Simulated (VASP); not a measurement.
LiZn12 (a cell with a defect), 13 atoms in the cell. The cell holds a defect, 13 atoms: a = 5.320 Å, b = 7.980 Å, c = 4.937 Å, α = 90.00°, β = 90.00°, γ = 120.00°. 

| Quantity | Value |
| --- | --- |
| Program | VASP 6.6.1 |
| Task | single point |
| Functional | PBE |
| Potentials or basis | VASP PAW PBE potentials, release 64 (Zn, Li_sv) |
| Cutoff | 520 eV |
| k mesh | 2 × 2 × 2 |
| Occupations | fermi-dirac, width 0.15 eV |
| Spin | no spin polarisation |
| Dipole correction | no |
| Further INCAR settings | ALGO = Normal; EDIFF = 1e-07; NBANDS = 86 |

Potentials or basis: VASP PAW PBE potentials, release 64 (Zn, Li_sv).

Run with:

```bash
$ cat potpaw_PBE.64/Zn/POTCAR potpaw_PBE.64/Li_sv/POTCAR > POTCAR
$ mpirun -np 1 vasp_std > vasp.out
```

Hardware: 1 thread of Intel Xeon 8259CL, with other jobs on the host.

**Question.** Estimate the wall time of this run.

**Answer.** Run time: 6.4 min on 1 thread of Intel Xeon 8259CL, with other jobs on the host, peak memory 0.33 GiB. Counts: scf iterations 18, k points 8.
